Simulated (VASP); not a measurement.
# GaN in VASP: further runs

GaN is run at these levels: PBE, r2SCAN, HSE06; tasks: single point.

Everything below comes from runs of VASP 6.6.1. Logs are shortened: lines on timing, memory, paths and dates and some standing lists are left out, and cuts for length are marked.

## 1. The cell of the first run

It takes space group F-43m (No. 216, cubic). The conventional cell has a = 4.460 Å, b = 4.460 Å, c = 4.460 Å, α = 90.00°, β = 90.00°, γ = 90.00°. Ga (site symmetry -43m) has 4 N at 1.93 Å within 2.6 Å. Within 2.6 Å of N (site symmetry -43m) lie 4 Ga at 1.93 Å.

## 2. Single point, PBE (strain -0.8%)

The input, INCAR:

```
PREC     = Accurate       # precision mode
ENCUT    = 520            # plane-wave cutoff, eV
EDIFF    = 1E-7           # SCF threshold, eV
ISMEAR   = -1             # smearing method
SIGMA    = 0.02           # smearing width, eV
LREAL    = False          # projectors in reciprocal space
LASPH    = True           # aspherical terms in the spheres
NELM     = 80             # most SCF steps
ALGO     = Normal         # electronic algorithm
ISIF     = 2              # what is computed and relaxed
LWAVE    = False          # write WAVECAR
LCHARG   = True           # write CHGCAR
GGA      = PE             # functional
LELF     = True           # ELF
LVHAR    = True         
NBANDS   = 16             # bands
```

The input, KPOINTS:

```
regular mesh
0
Gamma
  10 10 10
```

The input, POSCAR:

```
GaN
1.0
    0.0000000000      2.2300614542      2.2300614542
    2.2300614542      0.0000000000      2.2300614542
    2.2300614542      2.2300614542      0.0000000000
Ga N
1 1
Direct
    0.0000000000      0.0000000000      0.0000000000
    0.2500000000      0.2500000000      0.2500000000
```

Potentials or basis: VASP PAW PBE potentials, release 64 (Ga_d, N).

Command:

```bash
> cat potpaw_PBE.64/Ga_d/POTCAR potpaw_PBE.64/N/POTCAR > POTCAR
> mpirun -np 1 vasp_std > vasp.out
```

OUTCAR:

```text
PREC = Accurate
   ENCUT = 520
   EDIFF = 1E-7
   ISMEAR = -1
   LREAL = False
   LASPH = True
   NELM = 80
   ISIF = 2
   GGA = PE

 ion  position               nearest neighbor table
   1  0.000  0.000  0.000-   2 1.93   2 1.93   2 1.93   2 1.93
   2  0.250  0.250  0.250-   1 1.93   1 1.93   1 1.93   1 1.93

  LATTYP: Found a face centered cubic cell.
 ALAT       =     4.4601229084

  Lattice vectors:

 A1 = (   0.0000000000,   2.2300614542,   2.2300614542)
 A2 = (   2.2300614542,   0.0000000000,   2.2300614542)
 A3 = (   2.2300614542,   2.2300614542,   0.0000000000)

Analysis of symmetry for initial positions (statically):
=====================================================================
 Subroutine PRICEL returns:
 Original cell was already a primitive cell.

 Routine SETGRP: Setting up the symmetry group for a
 face centered cubic supercell.

 Subroutine GETGRP returns: Found 24 space group operations
 (whereof 24 operations were pure point group operations)
 out of a pool of 48 trial point group operations.

The static configuration has the point symmetry T_d .

Analysis of symmetry for dynamics (positions and initial velocities):
=====================================================================
 Subroutine PRICEL returns:
 Original cell was already a primitive cell.

 Routine SETGRP: Setting up the symmetry group for a
 face centered cubic supercell.

 Subroutine GETGRP returns: Found 24 space group operations
 (whereof 24 operations were pure point group operations)
 out of a pool of 48 trial point group operations.

The dynamic configuration has the point symmetry T_d .

 Subroutine INISYM returns: Found 24 space group operations
 (whereof 24 operations are pure point group operations),
 and found     1 'primitive' translations

----------------------------------------------------------------------------------------

                                     Primitive cell

  volume of cell :      22.1810

  direct lattice vectors                    reciprocal lattice vectors
     0.000000000  2.230061454  2.230061454    -0.224209068  0.224209068  0.224209068
     2.230061454  0.000000000  2.230061454     0.224209068 -0.224209068  0.224209068
     2.230061454  2.230061454  0.000000000     0.224209068  0.224209068 -0.224209068

  length of vectors
     3.153783153  3.153783153  3.153783153     0.388341497  0.388341497  0.388341497

  position of ions in fractional coordinates (direct lattice)
[... 77 lines left out ...]
   ENCUT  =  520.0 eV  38.22 Ry    6.18 a.u.   5.86  5.86  5.86*2*pi/ulx,y,z
   NELM   =     80;   NELMIN=  2; NELMDL= -5     # of ELM steps
   EDIFF  = 0.1E-06   stopping-criterion for ELM
   LREAL  =      F    real-space projection
   EDIFFG = 0.1E-05   stopping-criterion for IOM
   NSW    =      0    number of steps for IOM
   IBRION =     -1    ionic relax: 0-MD 1-quasi-New 2-CG
   NFREE  =      0    steps in history (QN), initial steepest desc. (CG)
   ISIF   =      2    stress and relaxation
   ISYM   =      2    0-nonsym 1-usesym 2-fastsym
   POTIM  = 0.5000    time-step for ionic-motion
   TEBEG  =    0.0;   TEEND  =   0.0 temperature during run
   PSTRESS=    0.0 pullay stress
   NELECT =      18.0000    total number of electrons
   NUPDOWN=      -1.0000    fix difference up-down
   EMIN   =  10.00;   EMAX   =-10.00  energy-range for DOS
   EFERMI =   0.00;   METHOD = LEGACY
   ISMEAR =    -1;   SIGMA  =   0.02  broadening in eV -4-tet -1-fermi 0-gaus
   EFERMI_NEDOS =   21; number of points for ismear=-14 and -15
   IALGO  =     38    algorithm
   IMIX   =      4    mixing-type and parameters
     AMIX     =   0.40;   BMIX     =  1.00
     AMIX_MAG =   1.60;   BMIX_MAG =  1.00
  volume/ion in A,a.u.               =      11.09        74.84
  Fermi-wavevector in a.u.,A,eV,Ry     =   1.526999  2.885610 31.725070  2.331727
  Thomas-Fermi vector in A             =   2.634956
   LORBIT       =      0    0 simple, 1 ext, 2 COOP (PROOUT), +10 PAW based schemes
   GGA     = PE    functional components
   LHFCALC =     F    Hartree Fock is set to
   AEXX    =    0.0000 exact exchange contribution
   IVDW    =     0    specifies the selected vdW correction
   LEPSILON=     F    determine dielectric tensor
   LRPA    =     F    only Hartree local field effects (RPA)
 non-spin polarized calculation
  energy-cutoff  :      520.00
  volume of cell :       22.18
 maximum number of plane-waves:       610
   NGX = 11   NGY = 11   NGZ = 11

 number of electron      18.0000016 magnetization

 Free energy of the ion-electron system (eV)
  ---------------------------------------------------
  ext. energy  EPLUGINS =         0.00000000
  ---------------------------------------------------
  free energy    TOTEN  =       -12.10658392 eV

  energy without entropy =      -12.10658392  energy(sigma->0) =      -12.10658392

 E-fermi :   6.0605     XC(G=0): -11.8357

 val. band max:        5.6284187647   @ k =   0.0000   0.0000   0.0000
 cond. band min:       7.5556132791   @ k =   0.0000   0.0000   0.0000
 fundamental gap:      1.9271945144
 Fermi energy:         6.0605103919

 k-point     1 :       0.0000    0.0000    0.0000
  band No.  band energies     occupation
      1     -10.5786      2.00000
      2      -7.8429      2.00000
      3      -7.8429      2.00000
      4      -7.8429      2.00000
      5      -7.4900      2.00000
      6      -7.4900      2.00000
[... 433 lines left out ...]
      3      -7.5973      2.00000
      4      -7.5963      2.00000
      5      -7.4241      2.00000
      6      -6.6056      2.00000
[... 8 lines left out ...]
     15      28.4002      0.00000
     16      28.4601      0.00000

 [... further k-points ...]

------------------------ aborting loop because EDIFF is reached ----------------------------------------

  FORCE on cell =-STRESS in cart. coord.  units (eV):
  Direction    XX          YY          ZZ          XY          YZ          ZX
  --------------------------------------------------------------------------------------
  -------------------------------------------------------------------------------------
  Total        1.5948841      1.5948841      1.5948841      0.0000000      0.0000000      0.0000000
  in kB      115.2017864    115.2017864    115.2017864      0.0000000      0.0000000      0.0000000
  external PRESSURE =     115.2017864 kB  Pullay stress =       0.0000000 kB

 VOLUME and BASIS-vectors are now :
 -----------------------------------------------------------------------------
  energy-cutoff  :      520.00
  volume of cell :       22.18
      direct lattice vectors                 reciprocal lattice vectors
     0.000000000  2.230061454  2.230061454    -0.224209068  0.224209068  0.224209068
     2.230061454  0.000000000  2.230061454     0.224209068 -0.224209068  0.224209068
     2.230061454  2.230061454  0.000000000     0.224209068  0.224209068 -0.224209068

 POSITION                                       TOTAL-FORCE (eV/Angst)
 -----------------------------------------------------------------------------------
      0.00000      0.00000      0.00000         0.000000      0.000000      0.000000
      1.11503      1.11503      1.11503        -0.000000     -0.000000     -0.000000
 -----------------------------------------------------------------------------------
    total drift:                                0.000002      0.000002      0.000002

  FREE ENERGIE OF THE ION-ELECTRON SYSTEM (eV)
  ---------------------------------------------------
  free  energy   TOTEN  =       -12.1065839233 eV

  energy  without entropy=      -12.1065839233  energy(sigma->0) =      -12.10658392
```

OSZICAR:

```text
N       E                     dE             d eps       ncg     rms          rms(c)
DAV:   1     0.762573361896E+02    0.76257E+02   -0.94223E+03  1736   0.206E+03
DAV:   2    -0.864704356493E+01   -0.84904E+02   -0.78719E+02  1672   0.323E+02
DAV:   3    -0.140973208111E+02   -0.54503E+01   -0.54295E+01  1760   0.688E+01
DAV:   4    -0.141586957508E+02   -0.61375E-01   -0.61365E-01  1928   0.767E+00
DAV:   5    -0.141594226754E+02   -0.72692E-03   -0.72692E-03  1800   0.750E-01    0.783E+00
DAV:   6    -0.121030941796E+02    0.20563E+01   -0.48743E+00  2296   0.407E+01    0.268E+00
DAV:   7    -0.121140157047E+02   -0.10922E-01   -0.33463E-01  1616   0.649E+00    0.178E+00
DAV:   8    -0.121102537533E+02    0.37620E-02   -0.52178E-02  1808   0.332E+00    0.741E-01
DAV:   9    -0.121063672249E+02    0.38865E-02   -0.14294E-02  2240   0.284E+00    0.184E-01
DAV:  10    -0.121066773137E+02   -0.31009E-03   -0.15647E-03  1792   0.575E-01    0.846E-02
DAV:  11    -0.121065790758E+02    0.98238E-04   -0.29218E-04  2256   0.254E-01    0.109E-02
DAV:  12    -0.121065842469E+02   -0.51712E-05   -0.29697E-05  1720   0.529E-02    0.118E-02
DAV:  13    -0.121065839950E+02    0.25195E-06   -0.78986E-07  1872   0.152E-02    0.349E-03
DAV:  14    -0.121065839233E+02    0.71664E-07   -0.50721E-08  1376   0.298E-03
   1 F= -.12106584E+02 E0= -.12106584E+02  d E =-.116078E-11
```

stdout:

```text
POSCAR found type information on POSCAR GaN
 POSCAR found :  2 types and       2 ions
 scaLAPACK will be used
 LDA part: xc-table for (Slater+PW92), standard interpolation
 POSCAR, INCAR and KPOINTS ok, starting setup
 FFT: planning ... GRIDC
 FFT: planning ... GRID_SOFT
 FFT: planning ... GRID
 WAVECAR not read
 entering main loop
```

It took 19 s on 1 thread of AMD EPYC 7R13 (Zen 3), shared host; peak memory 0.11 GiB.

Results:

| Item | Value |
| --- | --- |
| Free energy | -12.1066 eV |
| Pressure | 11.5 GPa |
| Band gap on the k mesh | 1.93 eV |

Levels at points of the mesh, in eV from the valence-band top:
```csv
k point,band 6,band 7,band 8,band 9,band 10,band 11,band 12,band 13
"(0.00, 0.00, 0.00)",-13.12,0.00,0.00,0.00,1.93,10.50,10.50,10.50
"(0.50, 0.00, 0.00)",-11.87,-7.25,-1.01,-1.01,4.86,8.88,10.53,10.53
"(0.50, 0.50, 0.00)",-11.46,-6.25,-2.81,-2.81,3.36,6.85,11.93,14.30
```

Caveat: the cell differs from its parent crystal (strain -0.8%); the cell stands under pressure; the structure was generated, so it needn't be the stable form of GaN.

## 3. Single point, r2SCAN (strain -0.8%)

POSCAR is that of step 2.

The input, INCAR.step1:

```
SYSTEM = GaN
PREC = Accurate
ENCUT = 520
ISMEAR = 0
SIGMA = 0.01
LREAL = .FALSE.
LASPH = .TRUE.
NELM = 60
NBANDS = 16
GGA = PE
ALGO = Normal
EDIFF = 1E-4
LWAVE = .TRUE.
LCHARG = .FALSE.
```

The input, INCAR.step2:

```
SYSTEM = GaN
PREC = Accurate
ENCUT = 520
EDIFF = 1E-6
ISMEAR = 0
SIGMA = 0.01
LREAL = .FALSE.
LASPH = .TRUE.
NELM = 60
ALGO = Normal
ISIF = 2
LWAVE = .FALSE.
LCHARG = .FALSE.
METAGGA = R2SCAN
LMIXTAU = .TRUE.
NBANDS = 16
ISTART = 1
```

The input, KPOINTS:

```
Automatic mesh
0
G
  10 10 10
  0 0 0
```

Potentials or basis: VASP PAW PBE potentials, release 64 (Ga_d, N).

Command:

```bash
> cat potpaw_PBE.64/Ga_d/POTCAR potpaw_PBE.64/N/POTCAR > POTCAR
> cp INCAR.step1 INCAR
> mpirun -np 1 vasp_std > vasp.out
> cp INCAR.step2 INCAR
> mpirun -np 1 vasp_std > vasp.out
```

Run time: 66 s. Hardware: 1 thread of AMD EPYC 7R13 (Zen 3), shared host; peak memory 0.12 GiB.

It converged, with:

```
Free energy            : -21.8828 eV
Pressure               : 6.4 GPa
Band gap on the k mesh : 2.33 eV
```

Levels at points of the mesh, in eV from the valence-band top:
| k point | band 6 | band 7 | band 8 | band 9 | band 10 | band 11 | band 12 | band 13 |
| --- | --- | --- | --- | --- | --- | --- | --- | --- |
| (0.00, 0.00, 0.00) | -13.47 | 0.00 | 0.00 | 0.00 | 2.33 | 11.21 | 11.21 | 11.21 |
| (0.50, 0.00, 0.00) | -12.34 | -7.37 | -1.04 | -1.04 | 5.39 | 9.61 | 11.17 | 11.17 |
| (0.50, 0.50, 0.00) | -11.96 | -6.35 | -2.90 | -2.90 | 3.78 | 7.43 | 12.83 | 15.30 |

Caveat: the cell differs from its parent crystal (strain -0.8%); the cell stands under pressure; the structure was generated, so it needn't be the stable form of GaN; the PAW data sets were made with another functional, which shifts forces and pressure a little.

## 4. Single point, PBE (shear xy strain -5.0%)

The input, INCAR:

```
SYSTEM = GaN
ALGO = Normal
EDIFF = 1E-6
ENCUT = 520
GGA = PE
ISIF = 2
ISMEAR = -1
LASPH = .True.
LCHARG = .False.
LREAL = .False.
LWAVE = .False.
NBANDS = 16
NELM = 80
PREC = Accurate
SIGMA = 0.02
```

The input, KPOINTS:

```
k-points
0
Gamma
  10 10 10
  0 0 0
```

The input, POSCAR:

```
GaN
1.0
   -0.0556615782      2.2489526566      2.2489526566
    2.2489526566     -0.0556615782      2.2489526566
    2.1932910783      2.1932910783      0.0000000000
Ga N
1 1
Direct
   -0.0035965286     -0.0035965286      0.0035965286
    0.2535965286      0.2535965286      0.2464034714
```

Command:

```bash
> cat potpaw_PBE.64/Ga_d/POTCAR potpaw_PBE.64/N/POTCAR > POTCAR
> mpirun -np 1 vasp_std > vasp.out
```

It took 50 s on 1 thread of AMD EPYC 7R13 (Zen 3), shared host; peak memory 0.15 GiB.

Results (log left out):

```
Free energy            : -12.1112 eV
Pressure               : 6.4 GPa
Largest force          : 0.032 eV/Å
Band gap on the k mesh : 1.55 eV
```

Forces in eV/Å, atoms in the order of the input:
```
Ga   0.000  0.000 -0.032
N    0.000  0.000  0.032
```

Stress tensor (GPa, compression positive):
```
6.51 7.67 0.00
7.67 6.51 0.00
0.00 0.00 6.26
```

Levels at points of the mesh, in eV from the valence-band top:
| k point | band 7 | band 8 | band 9 | band 10 | band 11 | band 12 |
| --- | --- | --- | --- | --- | --- | --- |
| (0.00, 0.00, 0.00) | -0.32 | -0.18 | 0.00 | 1.55 | 9.63 | 10.24 |
| (0.50, 0.00, 0.00) | -7.35 | -1.13 | -0.93 | 4.73 | 8.44 | 10.44 |
| (0.50, 0.50, 0.00) | -6.32 | -3.23 | -2.53 | 3.06 | 6.68 | 11.58 |
| (0.00, 0.00, 0.50) | -7.15 | -1.33 | -1.17 | 4.27 | 8.63 | 9.89 |
| (0.50, 0.00, 0.50) | -6.31 | -2.89 | -2.88 | 3.17 | 6.53 | 11.47 |

Caveat: the cell differs from its parent crystal (shear xy strain -5.0%); the cell stands under pressure; the structure was generated, so it needn't be the stable form of GaN.

## 5. Single point, r2SCAN (shear xy strain -5.0%)

POSCAR is that of step 4.

The input, INCAR.step1:

```
PREC = Accurate
ENCUT = 520
ISMEAR = 0
SIGMA = 0.01
LREAL = F
LASPH = T
NELM = 60
NBANDS = 16
GGA = PE
ALGO = Normal
EDIFF = 1E-4
LWAVE = T
LCHARG = F
```

The input, INCAR.step2:

```
PREC = Accurate
ENCUT = 520
EDIFF = 1E-6
ISMEAR = 0
SIGMA = 0.01
LREAL = F
LASPH = T
NELM = 60
ALGO = Normal
ISIF = 2
LWAVE = F
LCHARG = T
METAGGA = R2SCAN
LMIXTAU = T
LELF = T
LVHAR = T
NBANDS = 16
ISTART = 1
```

The input, KPOINTS:

```
regular mesh
0
Gamma
  10 10 10
```

Potentials or basis: VASP PAW PBE potentials, release 64 (Ga_d, N).

Command:

```bash
> cat potpaw_PBE.64/Ga_d/POTCAR potpaw_PBE.64/N/POTCAR > POTCAR
> cp INCAR.step1 INCAR
> mpirun -np 1 vasp_std > vasp.out
> cp INCAR.step2 INCAR
> mpirun -np 1 vasp_std > vasp.out
```

OUTCAR:

```text
PREC = Accurate
   ENCUT = 520
   EDIFF = 1E-6
   ISMEAR = 0
   LREAL = F
   LASPH = T
   NELM = 60
   ISIF = 2
   METAGGA = R2SCAN
   ISTART = 1

 ion  position               nearest neighbor table
   1  0.996  0.996  0.004-   2 1.93   2 1.93   2 1.96   2 1.96
   2  0.254  0.254  0.246-   1 1.93   1 1.93   1 1.96   1 1.96

  LATTYP: Found a body centered orthorhombic cell.
 ALAT       =     3.1017819892
 B/A-ratio  =     1.0507562164
 C/A-ratio  =     1.4501036272

[... 644 lines left out ...]

------------------------ aborting loop because EDIFF is reached ----------------------------------------

  FORCE on cell =-STRESS in cart. coord.  units (eV):
  Direction    XX          YY          ZZ          XY          YZ          ZX
  --------------------------------------------------------------------------------------
  -------------------------------------------------------------------------------------
  Total        0.1689219      0.1689219      0.1437848      1.1411702      0.0000000      0.0000000
  in kB       11.9039689     11.9039689     10.1325484     80.4185390      0.0000000      0.0000000
  external PRESSURE =      11.3134954 kB  Pullay stress =       0.0000000 kB

 VOLUME and BASIS-vectors are now :
 -----------------------------------------------------------------------------
  energy-cutoff  :      520.00
  volume of cell :       22.74
      direct lattice vectors                 reciprocal lattice vectors
    -0.055661578  2.248952657  2.248952657    -0.216956049  0.216956049  0.222325712
     2.248952657 -0.055661578  2.248952657     0.216956049 -0.216956049  0.222325712
     2.193291078  2.193291078  0.000000000     0.227967918  0.227967918 -0.222325712

 POSITION                                       TOTAL-FORCE (eV/Angst)
 -----------------------------------------------------------------------------------
      2.19329      2.19329      4.48173        -0.000000     -0.000000     -0.014234
      1.09665      1.09665      1.14065         0.000000      0.000000      0.014234
 -----------------------------------------------------------------------------------
    total drift:                                0.000022      0.000022      0.007916

  FREE ENERGIE OF THE ION-ELECTRON SYSTEM (eV)
  ---------------------------------------------------
  free  energy   TOTEN  =       -21.8683424518 eV

  energy  without entropy=      -21.8683424518  energy(sigma->0) =      -21.86834245
```

It took 3.8 min on 1 thread of AMD EPYC 7R13 (Zen 3), shared host; peak memory 0.16 GiB.

What came out:

```yaml
Free_energy: -21.8683 eV
Pressure: 1.1 GPa
Largest_force: 0.014 eV/Å
Band_gap_on_the_k_mesh: 1.94 eV
```

Forces in eV/Å, atoms in the order of the input:
```
Ga   0.000  0.000 -0.014
N    0.000  0.000  0.014
```

Stress tensor (GPa, compression positive):
```
1.19 8.04 0.00
8.04 1.19 0.00
0.00 0.00 1.01
```

Levels at points of the mesh, in eV from the valence-band top:
| k point | band 7 | band 8 | band 9 | band 10 | band 11 | band 12 |
| --- | --- | --- | --- | --- | --- | --- |
| (0.00, 0.00, 0.00) | -0.33 | -0.19 | 0.00 | 1.94 | 10.31 | 10.94 |
| (0.50, 0.00, 0.00) | -7.47 | -1.16 | -0.96 | 5.26 | 9.16 | 11.08 |
| (0.50, 0.50, 0.00) | -6.42 | -3.32 | -2.61 | 3.47 | 7.26 | 12.46 |
| (0.00, 0.00, 0.50) | -7.27 | -1.36 | -1.21 | 4.79 | 9.33 | 10.51 |
| (0.50, 0.00, 0.50) | -6.41 | -2.97 | -2.97 | 3.59 | 7.11 | 12.34 |

Caveat: the cell differs from its parent crystal (shear xy strain -5.0%); the structure was generated, so it needn't be the stable form of GaN; the PAW data sets were made with another functional, which shifts forces and pressure a little.

[end of part 1 of 2]
